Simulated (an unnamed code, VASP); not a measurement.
**CaF2 in VASP and in the unnamed code**

INCAR

```
PREC = Accurate
ENCUT = 600
EDIFF = 1E-6
ISMEAR = 0
SIGMA = 0.1
LREAL = False
LASPH = True
NELM = 120
ALGO = Normal
ISIF = 2
LWAVE = False
LCHARG = True
GGA = PE
LELF = True
LVHAR = True
NBANDS = 19
GGA_COMPAT = False
```

KPOINTS

```
regular mesh
0
Gamma
  6 6 6
```

Contents of POSCAR:

```
CaF2
1.0
    0.0000000000      2.7100000000      2.7100000000
    2.7100000000      0.0000000000      2.7100000000
    2.7100000000      2.7100000000      0.0000000000
Ca F
1 2
Direct
    0.0000000000      0.0000000000      0.0000000000
    0.2500000000      0.2500000000      0.2500000000
    0.7500000000      0.7500000000      0.7500000000
```

Input for the unnamed code:

```yaml
crystal:
  lattice:
    - [0.0, 2.71, 2.71]
    - [2.71, 0.0, 2.71]
    - [2.71, 2.71, 0.0]
  atoms:
    - { symbol: Ca, position: [0.0, 0.0, 0.0] }
    - { symbol: F, position: [0.25, 0.25, 0.25] }
    - { symbol: F, position: [0.75, 0.75, 0.75] }
basis:
  ecutwfc: 420
kpoints:
  mp_grid: { grid: [6, 6, 6] }
hamiltonian:
  xc: pbe
  pseudopotentials: { kind: paw, paw: { folder: soft_1 } }
scf:
  occupations: { method: gaussian, width: 0.1 }
output:
  forces: true
  stress: true
  eigenvalues: true
```

Alike in both runs: task single point; functional PBE; k mesh 6 × 6 × 6; occupations gaussian, width 0.1 eV; no spin polarisation.

|  | VASP | unnamed code |
| --- | --- | --- |
| version | VASP 6.6.1 | unnamed code |
| potentials or method | VASP PAW PBE potentials, release 64 (Ca_sv, F) | scalar-relativistic, plane waves, PAW |
| plane-wave cutoff (eV) | 600 | 420 |
| valence electrons in the cell | 24 | 24 |

```tsv
	VASP	unnamed code	unnamed code less VASP
gap on the k mesh at the Fermi level (eV)	7.42	7.44	+0.020
least direct gap on the mesh (eV)	7.68	7.70	+0.019
pressure (GPa)	4.6	4.3	-0.26
```

The functional is the same, so the differences come from potentials, cutoffs and numerics.

How long it took:

|  | VASP | unnamed code |
| --- | --- | --- |
| wall time | not given | 0.39 s |
| run on | 1 core | 2 threads |
| processor | Intel Xeon 8259CL | AMD EPYC 7R13 (Zen 3) |
| launch command | `mpirun -np 1 vasp_std > vasp.out` | `dft run input.yaml --threads 2 --pin off --max-ram 22528MiB --backend cpu --events-out ev --progress --plain --runs-dir out` |

Each time is that of a single run on a host shared with other jobs, which can slow it. A run may also have computed things that aren't shown. The unnamed code was a development build. These times show the scale of the cost.
